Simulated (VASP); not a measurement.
# AlGaAs2 (P3m1) in VASP: single point with PBEsol

Aim: the single point of AlGaAs2 with PBEsol.

All numbers are computed with VASP 6.6.1; they aren't measurements. Logs are shortened: lines on timing, memory, paths and dates and some standing lists are left out, and cuts for length are marked.

## 1. The cell of the first run

Symmetry: P3m1, No. 156, trigonal system. The conventional cell has a = 3.989 Å, b = 3.989 Å, c = 13.185 Å, α = 90.00°, β = 90.00°, γ = 120.00°. Ga (site symmetry 3m) has 4 As at 2.45 to 2.46 Å within 3.2 Å. Within 3.2 Å of Ga (site symmetry 3m) lie 4 As at 2.45 to 2.46 Å. Within 3.2 Å of Al (site symmetry 3m) lie 4 As at 2.45 to 2.47 Å. Within 3.2 Å of Al (site symmetry 3m) lie 4 As at 2.45 to 2.47 Å. As (site symmetry 3m) has 4 Ga at 2.45 to 2.46 Å within 3.2 Å. As (site symmetry 3m) has 4 Al at 2.45 to 2.47 Å within 3.2 Å. As (site symmetry 3m) has 3 Al at 2.45 Å and 1 Ga at 2.46 Å within 3.2 Å. As (site symmetry 3m) has 3 Ga at 2.45 Å and 1 Al at 2.47 Å within 3.2 Å.

## 2. Single point, PBEsol

File INCAR:

```
PREC = Accurate
ENCUT = 400
EDIFF = 1E-6
ISMEAR = -1
SIGMA = 0.05
LREAL = F
LASPH = T
NELM = 120
ALGO = Normal
ISIF = 2
LWAVE = F
LCHARG = F
GGA = PS
NBANDS = 36
GGA_COMPAT = F
```

File KPOINTS:

```
Automatic mesh
0
Gamma
  6 6 2
```

File POSCAR:

```
AlGaAs2
1.0
    3.9889250000      0.0000000000      0.0000000000
   -1.9944630000      3.4545110000      0.0000000000
    0.0000000000      0.0000000000     13.1846830000
Ga Al As
2 2 4
Direct
    0.3333330000      0.6666670000      0.0002340000
    0.6666670000      0.3333330000      0.2494050000
    0.3333330000      0.6666670000      0.4985760000
    0.6666670000      0.3333330000      0.7494050000
    0.3333330000      0.6666670000      0.1866440000
    0.3333330000      0.6666670000      0.6862260000
    0.6666670000      0.3333330000      0.4358150000
    0.6666670000      0.3333330000      0.9370550000
```

Potentials or basis: VASP PAW PBE potentials, release 64 (Ga_d, Al, As).

Started as:

```sh
$ cat potpaw_PBE.64/Ga_d/POTCAR potpaw_PBE.64/Al/POTCAR potpaw_PBE.64/As/POTCAR > POTCAR
$ mpirun -np 1 vasp_std > vasp.out
```

OUTCAR:

```text
PREC = Accurate
   ENCUT = 400
   EDIFF = 1E-6
   ISMEAR = -1
   LREAL = F
   LASPH = T
   NELM = 120
   ISIF = 2
   GGA = PS

 ion  position               nearest neighbor table
   1  0.333  0.667  0.000-   8 2.45   8 2.45   8 2.45   5 2.46
   2  0.667  0.333  0.249-   5 2.45   5 2.45   5 2.45   7 2.46
   3  0.333  0.667  0.499-   7 2.45   7 2.45   7 2.45   6 2.47
   4  0.667  0.333  0.749-   6 2.45   6 2.45   6 2.45   8 2.47
   5  0.333  0.667  0.187-   2 2.45   2 2.45   2 2.45   1 2.46
   6  0.333  0.667  0.686-   4 2.45   4 2.45   4 2.45   3 2.47
   7  0.667  0.333  0.436-   3 2.45   3 2.45   3 2.45   2 2.46
   8  0.667  0.333  0.937-   1 2.45   1 2.45   1 2.45   4 2.47

  LATTYP: Found a hexagonal cell.
 ALAT       =     3.9889250000
 C/A-ratio  =     3.3053223613

  Lattice vectors:

 A1 = (   3.9889250000,   0.0000000000,   0.0000000000)
 A2 = (  -1.9944630000,   3.4545110000,   0.0000000000)
 A3 = (   0.0000000000,   0.0000000000,  13.1846830000)

Analysis of symmetry for initial positions (statically):
=====================================================================
 Subroutine PRICEL returns:
 Original cell was already a primitive cell.

 Routine SETGRP: Setting up the symmetry group for a
 hexagonal supercell.

 Subroutine GETGRP returns: Found  6 space group operations
 (whereof  6 operations were pure point group operations)
 out of a pool of 24 trial point group operations.

The static configuration has the point symmetry C_3v.

Analysis of symmetry for dynamics (positions and initial velocities):
=====================================================================
 Subroutine PRICEL returns:
 Original cell was already a primitive cell.

 Routine SETGRP: Setting up the symmetry group for a
 hexagonal supercell.

 Subroutine GETGRP returns: Found  6 space group operations
 (whereof  6 operations were pure point group operations)
 out of a pool of 24 trial point group operations.

The dynamic configuration has the point symmetry C_3v.

 Subroutine INISYM returns: Found  6 space group operations
 (whereof  6 operations are pure point group operations),
 and found     1 'primitive' translations

----------------------------------------------------------------------------------------

                                     Primitive cell

  volume of cell :     181.6821

  direct lattice vectors                    reciprocal lattice vectors
     3.988925000  0.000000000  0.000000000     0.250694109  0.144738322  0.000000000
    -1.994463000  3.454511000  0.000000000     0.000000000  0.289476571  0.000000000
     0.000000000  0.000000000 13.184683000     0.000000000  0.000000000  0.075845585

  length of vectors
     3.988925000  3.988925784 13.184683000     0.289476628  0.289476571  0.075845585

  position of ions in fractional coordinates (direct lattice)
     0.333333000  0.666667000  0.000234000
     0.666667000  0.333333000  0.249405000
     0.333333000  0.666667000  0.498576000
     0.666667000  0.333333000  0.749405000
     0.333333000  0.666667000  0.186644000
     0.333333000  0.666667000  0.686226000
     0.666667000  0.333333000  0.435815000
     0.666667000  0.333333000  0.937055000

  ion indices of the primitive-cell ions
   primitive index   ion index
                 1           1
                 2           2
                 3           3
                 4           4
                 5           5
                 6           6
                 7           7
                 8           8

----------------------------------------------------------------------------------------

 KPOINTS: Automatic mesh

Automatic generation of k-mesh.
 Grid dimensions read from file:
 generate k-points for:    6    6    2

 Generating k-lattice:

  Cartesian coordinates                     Fractional coordinates (reciprocal lattice)
     0.041782352  0.024123054  0.000000000     0.166666667  0.000000000  0.000000000
     0.000000000  0.048246095  0.000000000     0.000000000  0.166666667  0.000000000
     0.000000000  0.000000000  0.037922793     0.000000000  0.000000000  0.500000000

  Length of vectors
     0.048246105  0.048246095  0.037922793

  Shift w.r.t. Gamma in fractional coordinates (k-lattice)
     0.000000000  0.000000000  0.000000000

 Subroutine IBZKPT returns following result:
 ===========================================

 Found     14 irreducible k-points:

 Following reciprocal coordinates:
            Coordinates               Weight
  0.000000  0.000000  0.000000      1.000000
  0.166667  0.000000  0.000000      6.000000
  0.333333 -0.000000  0.000000      6.000000
  0.500000  0.000000  0.000000      3.000000
  0.166667  0.166667  0.000000      6.000000
  0.333333  0.166667  0.000000     12.000000
  0.333333  0.333333  0.000000      2.000000
  0.000000  0.000000  0.500000      1.000000
  0.166667  0.000000  0.500000      6.000000
  0.333333 -0.000000  0.500000      6.000000
  0.500000  0.000000  0.500000      3.000000
  0.166667  0.166667  0.500000      6.000000
  0.333333  0.166667  0.500000     12.000000
  0.333333  0.333333  0.500000      2.000000
   k-points           NKPTS =     14   k-points in BZ     NKDIM =     14   number of bands    NBANDS=     36
   number of dos      NEDOS =    301   number of ions     NIONS =      8
   total plane-waves  NPLWV =  70560
   dimension x,y,z NGX =    28 NGY =   28 NGZ =   90
   dimension x,y,z NGXF=    56 NGYF=   56 NGZF=  180
   ions per type =               2   2   4
   NGX,Y,Z   is equivalent  to a cutoff of  11.67, 11.67, 11.35 a.u.
   NGXF,Y,Z  is equivalent  to a cutoff of  23.34, 23.34, 22.70 a.u.
 SYSTEM =  unknown system
   PREC   = accura    normal or accurate (medium, high low for compatibility)
   ISTART =      0    job   : 0-new  1-cont  2-samecut
   ICHARG =      2    charge: 1-file 2-atom 10-const
   ISPIN  =      1    spin polarized calculation?
   LNONCOLLINEAR =      F non collinear calculations
   LSORBIT =      F    spin-orbit coupling
   LASPH  =      T    aspherical Exc in radial PAW
   ENCUT  =  400.0 eV  29.40 Ry    5.42 a.u.   6.50  6.50 21.50*2*pi/ulx,y,z
   NELM   =    120;   NELMIN=  2; NELMDL= -5     # of ELM steps
   EDIFF  = 0.1E-05   stopping-criterion for ELM
   LREAL  =      F    real-space projection
   EDIFFG = 0.1E-04   stopping-criterion for IOM
   NSW    =      0    number of steps for IOM
   IBRION =     -1    ionic relax: 0-MD 1-quasi-New 2-CG
   NFREE  =      0    steps in history (QN), initial steepest desc. (CG)
   ISIF   =      2    stress and relaxation
   ISYM   =      2    0-nonsym 1-usesym 2-fastsym
   POTIM  = 0.5000    time-step for ionic-motion
   TEBEG  =    0.0;   TEEND  =   0.0 temperature during run
   PSTRESS=    0.0 pullay stress
   NELECT =      52.0000    total number of electrons
   NUPDOWN=      -1.0000    fix difference up-down
   EMIN   =  10.00;   EMAX   =-10.00  energy-range for DOS
   EFERMI =   0.00;   METHOD = LEGACY
   ISMEAR =    -1;   SIGMA  =   0.05  broadening in eV -4-tet -1-fermi 0-gaus
   EFERMI_NEDOS =   21; number of points for ismear=-14 and -15
   IALGO  =     38    algorithm
   IMIX   =      4    mixing-type and parameters
     AMIX     =   0.40;   BMIX     =  1.00
     AMIX_MAG =   1.60;   BMIX_MAG =  1.00
  volume/ion in A,a.u.               =      22.71       153.26
  Fermi-wavevector in a.u.,A,eV,Ry     =   1.078877  2.038782 15.836847  1.163975
  Thomas-Fermi vector in A             =   2.214827
   LORBIT       =      0    0 simple, 1 ext, 2 COOP (PROOUT), +10 PAW based schemes
   GGA     = PS    functional components
   LHFCALC =     F    Hartree Fock is set to
   AEXX    =    0.0000 exact exchange contribution
   IVDW    =     0    specifies the selected vdW correction
   LEPSILON=     F    determine dielectric tensor
   LRPA    =     F    only Hartree local field effects (RPA)
 non-spin polarized calculation
  energy-cutoff  :      400.00
  volume of cell :      181.68
 maximum number of plane-waves:      3344
 NGX is ok and might be reduce to    28
   NGX = 13   NGY = 13   NGZ = 43

 number of electron      52.0000037 magnetization

 Free energy of the ion-electron system (eV)
  ---------------------------------------------------
  ext. energy  EPLUGINS =         0.00000000
  ---------------------------------------------------
  free energy    TOTEN  =       -38.19709370 eV

  energy without entropy =      -38.19708979  energy(sigma->0) =      -38.19709175

 E-fermi :   4.4100     XC(G=0):  -9.4619

 val. band max:        3.9213416311   @ k =   0.0000   0.0000   0.0000
 cond. band min:       4.8723441718   @ k =   0.0000   0.0000   0.0000
 fundamental gap:      0.9510025407
 Fermi energy:         4.4100257648

 k-point     1 :       0.0000    0.0000    0.0000
  band No.  band energies     occupation
      1     -10.8508      2.00000
      2     -10.8072      2.00000
      3     -10.7857      2.00000
      4     -10.7857      2.00000
      5     -10.7687      2.00000
      6     -10.7687      2.00000
[... 28 lines left out ...]
     35       8.2656      0.00000
     36       8.2742      0.00000

 k-point     2 :       0.1667    0.0000    0.0000
  band No.  band energies     occupation
      1     -10.8587      2.00000
      2     -10.8111      2.00000
      3     -10.7935      2.00000
      4     -10.7790      2.00000
      5     -10.7657      2.00000
      6     -10.7615      2.00000
[... 28 lines left out ...]
     35       8.3075      0.00000
     36       9.1280      0.00000
[... 427 lines left out ...]
     35       8.8949      0.00000
     36       8.9962      0.00000

 k-point    14 :       0.3333    0.3333    0.5000
  band No.  band energies     occupation
      1     -10.8868      2.00000
      2     -10.8464      2.00000
      3     -10.7880      2.00000
      4     -10.7678      2.00000
      5     -10.7477      2.00000
      6     -10.7472      2.00000
[... 28 lines left out ...]
     35      10.1751      0.00000
     36      10.3469      0.00000

------------------------ aborting loop because EDIFF is reached ----------------------------------------

  FORCE on cell =-STRESS in cart. coord.  units (eV):
  Direction    XX          YY          ZZ          XY          YZ          ZX
  --------------------------------------------------------------------------------------
  -------------------------------------------------------------------------------------
  Total        0.5074552      0.5074554     -0.2943114     -0.0000001      0.0000000      0.0000000
  in kB        4.4750323      4.4750339     -2.5954075     -0.0000006      0.0000000      0.0000000
  external PRESSURE =       2.1182196 kB  Pullay stress =       0.0000000 kB

 VOLUME and BASIS-vectors are now :
 -----------------------------------------------------------------------------
  energy-cutoff  :      400.00
  volume of cell :      181.68
      direct lattice vectors                 reciprocal lattice vectors
     3.988925000  0.000000000  0.000000000     0.250694109  0.144738322  0.000000000
    -1.994463000  3.454511000  0.000000000     0.000000000  0.289476571  0.000000000
     0.000000000  0.000000000 13.184683000     0.000000000  0.000000000  0.075845585

 POSITION                                       TOTAL-FORCE (eV/Angst)
 -----------------------------------------------------------------------------------
     -0.00000      2.30301      0.00309        -0.000000     -0.000000      0.002155
      1.99446      1.15150      3.28833         0.000000     -0.000000     -0.001315
     -0.00000      2.30301      6.57357         0.000000     -0.000000      0.056343
      1.99446      1.15150      9.88067         0.000000     -0.000000      0.034339
     -0.00000      2.30301      2.46084         0.000000      0.000000     -0.003026
     -0.00000      2.30301      9.04767        -0.000000     -0.000000     -0.046855
      1.99446      1.15150      5.74608        -0.000000     -0.000000      0.009570
      1.99446      1.15150     12.35477         0.000000     -0.000000     -0.051211
 -----------------------------------------------------------------------------------
    total drift:                               -0.000001      0.000000      0.001775

  FREE ENERGIE OF THE ION-ELECTRON SYSTEM (eV)
  ---------------------------------------------------
  free  energy   TOTEN  =       -38.1970937011 eV

  energy  without entropy=      -38.1970897905  energy(sigma->0) =      -38.19709175
```

Run time: 2 min. Hardware: 1 thread of Intel Xeon (Emerald Rapids), shared host; peak memory 0.27 GiB.

Results:

- Free energy: -38.1971 eV
- Pressure: 0.2 GPa
- Largest force: 0.056 eV/Å
- Band gap on the k mesh: 0.95 eV

Forces in eV/Å, atoms in the order of the input:
```
Ga   0.000  0.000  0.002
Ga   0.000  0.000 -0.001
Al   0.000  0.000  0.056
Al   0.000  0.000  0.034
As   0.000  0.000 -0.003
As   0.000  0.000 -0.047
As   0.000  0.000  0.010
As   0.000  0.000 -0.051
```

Levels at points of the mesh, in eV from the valence-band top:
```
           k point  band 24  band 25  band 26  band 27  band 28  band 29
(0.00, 0.00, 0.00)    -0.22     0.00     0.00     0.95     1.03     2.06
(0.50, 0.00, 0.00)    -1.95    -1.95    -1.12     1.28     1.45     1.59
(0.00, 0.00, 0.50)    -0.36    -0.10    -0.10     1.06     1.46     2.13
(0.50, 0.00, 0.50)    -1.82    -1.45    -1.36     1.24     1.49     1.63
```

Caveat: the PAW data sets were made with another functional, which shifts forces and pressure a little.
